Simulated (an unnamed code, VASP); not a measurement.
# Ta4N5: VASP beside the unnamed code

Contents of POSCAR:

```
Ta4N5
1.0
    3.1088180371      0.0000000000      0.0000000000
   -1.5544090186      2.6923153959      0.0000000000
    0.0000000000      0.0000000000     25.1533571921
N Ta
5 4
Direct
    0.6666666667      0.3333333333      0.2981709337
    0.3333333333      0.6666666667      0.3990854669
    0.0000000000      0.0000000000      0.5000000000
    0.6666666667      0.3333333333      0.6009145331
    0.3333333333      0.6666666667      0.7018290663
    0.0000000000      0.0000000000      0.3486282003
    0.6666666667      0.3333333333      0.4495427334
    0.3333333333      0.6666666667      0.5504572666
    0.0000000000      0.0000000000      0.6513717997
```

Contents of INCAR.step1:

```
SYSTEM = Ta4N5
ALGO = Normal ; DIPOL = 0.5 0.5 0.500
EDIFF = 1E-4 ; ENCUT = 520
GGA = PE ; IDIPOL = 3
ISMEAR = 0 ; LASPH = .TRUE.
LCHARG = .FALSE. ; LDIPOL = .TRUE.
LREAL = .FALSE. ; LWAVE = .TRUE.
NBANDS = 44 ; NELM = 100
PREC = Accurate ; SIGMA = 0.1
```

The input INCAR.step2:

```
SYSTEM = Ta4N5
ALGO = Normal ; DIPOL = 0.5 0.5 0.500
EDIFF = 1E-7 ; ENCUT = 520
IDIPOL = 3 ; ISIF = 2
ISMEAR = 0 ; ISTART = 1
LASPH = .TRUE. ; LCHARG = .FALSE.
LDIPOL = .TRUE. ; LMIXTAU = .TRUE.
LREAL = .FALSE. ; LWAVE = .FALSE.
METAGGA = R2SCAN ; NBANDS = 44
NELM = 100 ; PREC = Accurate
SIGMA = 0.1
```

Contents of KPOINTS:

```
k-points
0
G
  12 12 1
  0 0 0
```

Input for the unnamed code:

```yaml
crystal:
  lattice:
    - [3.1088180371, 0.0, 0.0]
    - [-1.5544090186, 2.6923153959, 0.0]
    - [0.0, 0.0, 25.1533571921]
  atoms:
    - { symbol: "N", position: [0.6666666667, 0.3333333333, 0.2981709337] }
    - { symbol: Ta, position: [0.0, 0.0, 0.3486282003] }
    - { symbol: "N", position: [0.3333333333, 0.6666666667, 0.3990854669] }
    - { symbol: Ta, position: [0.6666666667, 0.3333333333, 0.4495427334] }
    - { symbol: "N", position: [0.0, 0.0, 0.5] }
    - { symbol: Ta, position: [0.3333333333, 0.6666666667, 0.5504572666] }
    - { symbol: "N", position: [0.6666666667, 0.3333333333, 0.6009145331] }
    - { symbol: Ta, position: [0.0, 0.0, 0.6513717997] }
    - { symbol: "N", position: [0.3333333333, 0.6666666667, 0.7018290663] }
basis:
  ecutwfc: 500
kpoints:
  mp_grid: { grid: [12, 12, 1] }
hamiltonian:
  xc: r2scan
scf:
  occupations: { method: gaussian, width: 0.1 }
output:
  forces: true
  stress: true
  eigenvalues: true
  write_density: true
  write_potential: true
  elf: true
  volumetric_format: npy
efield:
  axis: 3
  dipole_correction: true
  ramp_width: 0.04
```

Alike in both runs: task single point; functional r2SCAN; k mesh 12 × 12 × 1; occupations gaussian, width 0.1 eV; no spin polarisation.

|  | VASP | unnamed code |
| --- | --- | --- |
| version | VASP 6.6.1 | unnamed code |
| potentials or method | VASP PAW PBE potentials, release 64 (N, Ta_pv) | scalar-relativistic, plane waves, PAW |
| plane-wave cutoff (eV) | 520 | 500 |
| valence electrons in the cell | 69 | 77 |

The unnamed code gave:

| Item | Value |
| --- | --- |
| gap on the k mesh at the Fermi level (eV) | none |
| rms of the force components (eV/Å) | 2.175 |

Q: Estimate VASP's values.

A: gap on the k mesh at the Fermi level (eV): none; rms of the force components (eV/Å): 2.165.

VASP's potentials were made for PBE, not for r2SCAN. A gap of «none» marks a metal or a gap that the smearing closes. VASP's potentials hold 69 valence electrons a cell and the unnamed code's 77, so a difference there can come from the potentials and not from the codes. The unnamed code's warnings: xc potential rough in thin density.

Neither program's run includes spin-orbit coupling.

Time and hardware:

|  | VASP | unnamed code |
| --- | --- | --- |
| wall time | not given | 61 s |
| run on | 1 core | 1 thread |
| processor | virtual AMD Turin | Intel Xeon Platinum 8175M (Skylake/Cascade Lake) |
| launch command | `mpirun -np 1 vasp_std > vasp.out` | `dft run input.yaml --threads 1 --pin off --max-ram 2560MiB --backend cpu --events-out ev --progress --plain --runs-dir out` |

Each run was timed once on a shared host, so it is rough. A time includes anything else that the run computed. The unnamed code was a development build. These times show the scale of the cost.
